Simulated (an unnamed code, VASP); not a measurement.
**Al12H: VASP beside the unnamed code**

INCAR

```
SYSTEM = Al12H
PREC     = Accurate       ! precision mode
ENCUT    = 520            ! plane-wave cutoff, eV
EDIFF    = 1E-6           ! SCF threshold, eV
ISMEAR   = 0              ! smearing method
SIGMA    = 0.1            ! smearing width, eV
LREAL    = .FALSE.        ! projectors in reciprocal space
LASPH    = .TRUE.         ! aspherical terms in the spheres
NELM     = 100            ! most SCF steps
ALGO     = Normal         ! electronic algorithm
ISIF     = 2              ! what is computed and relaxed
LWAVE    = .FALSE.        ! write WAVECAR
LCHARG   = .FALSE.        ! write CHGCAR
LDIPOL   = .TRUE.       
IDIPOL   = 3            
DIPOL    = 0.5 0.5 0.295
GGA      = PS             ! functional
NBANDS   = 30             ! bands
```

Contents of KPOINTS:

```
regular mesh
0
G
  5 5 1
  0 0 0
```

POSCAR

```
Al12H
1.0
    5.6788540124      0.0000000000      0.0000000000
    0.0000000000      5.6788540124      0.0000000000
    0.0000000000      0.0000000000     21.1413451746
Al H
12 1
Direct
    0.2500000000      0.2500000000      0.1892027195
    0.2500000000      0.7500000000      0.1892027195
    0.7500000000      0.2500000000      0.1892027195
    0.7500000000      0.7500000000      0.1892027195
    0.0000000000      0.0000000000      0.2870821533
    0.0000000000      0.5000000000      0.2870821533
    0.5000000000      0.0000000000      0.2870821533
    0.5000000000      0.5000000000      0.2870821533
    0.2500000000      0.2500000000      0.3850911618
    0.2500000000      0.7500000000      0.3850911618
    0.7500000000      0.2500000000      0.3850911618
    0.7500000000      0.7500000000      0.3850911618
    0.5000000000      0.5000000000      0.3940782909
```

Input for the unnamed code:

```yaml
crystal:
  lattice:
    - [5.6788540124, 0.0, 0.0]
    - [0.0, 5.6788540124, 0.0]
    - [0.0, 0.0, 21.1413451746]
  atoms:
    - { symbol: Al, position: [0.25, 0.25, 0.1892027195] }
    - { symbol: Al, position: [0.25, 0.75, 0.1892027195] }
    - { symbol: Al, position: [0.75, 0.25, 0.1892027195] }
    - { symbol: Al, position: [0.75, 0.75, 0.1892027195] }
    - { symbol: Al, position: [0.0, 0.0, 0.2870821533] }
    - { symbol: Al, position: [0.0, 0.5, 0.2870821533] }
    - { symbol: Al, position: [0.5, 0.0, 0.2870821533] }
    - { symbol: Al, position: [0.5, 0.5, 0.2870821533] }
    - { symbol: Al, position: [0.25, 0.25, 0.3850911618] }
    - { symbol: Al, position: [0.25, 0.75, 0.3850911618] }
    - { symbol: Al, position: [0.75, 0.25, 0.3850911618] }
    - { symbol: Al, position: [0.75, 0.75, 0.3850911618] }
    - { symbol: H, position: [0.5, 0.5, 0.3940782909] }
basis:
  ecutwfc: 420
kpoints:
  mp_grid: { grid: [5, 5, 1] }
hamiltonian:
  xc: pbesol
scf:
  occupations: { method: gaussian, width: 0.1 }
output:
  forces: true
  eigenvalues: true
efield:
  axis: 3
  dipole_correction: true
  ramp_width: 0.04
```

Alike in both runs: task single point; functional PBEsol; k mesh 5 × 5 × 1; occupations gaussian, width 0.1 eV; no spin polarisation.

|  | VASP | unnamed code |
| --- | --- | --- |
| version | VASP 6.6.1 | unnamed code |
| potentials or method | VASP PAW PBE potentials, release 64 (Al, H) | scalar-relativistic, plane waves, PAW |
| plane-wave cutoff (eV) | 520 | 420 |
| valence electrons in the cell | 37 | 37 |

|  | VASP | unnamed code | unnamed code less VASP |
| --- | --- | --- | --- |
| gap on the k mesh at the Fermi level (eV) | none | none | - |
| rms of the force components (eV/Å) | 0.145 | 0.145 | +0.0001 |

VASP's potentials were made for PBE, not for PBEsol. Atom by atom the forces differ by 0.001 eV/Å (rms over components). A gap of «none» marks a metal or a gap that the smearing closes.

Cost of the runs:

- unnamed code: 10 s of wall time on 1 thread of an Intel Xeon Platinum 8259CL (Skylake/Cascade Lake), started by `dft run input.yaml --threads 1 --pin off --max-ram 3072MiB --backend cpu --events-out ev --progress --plain --runs-dir out`.

Each time is that of a single run on a shared host, so it is rough. A time includes anything else that the run computed. The unnamed code was a development build. These times show the scale of the cost.
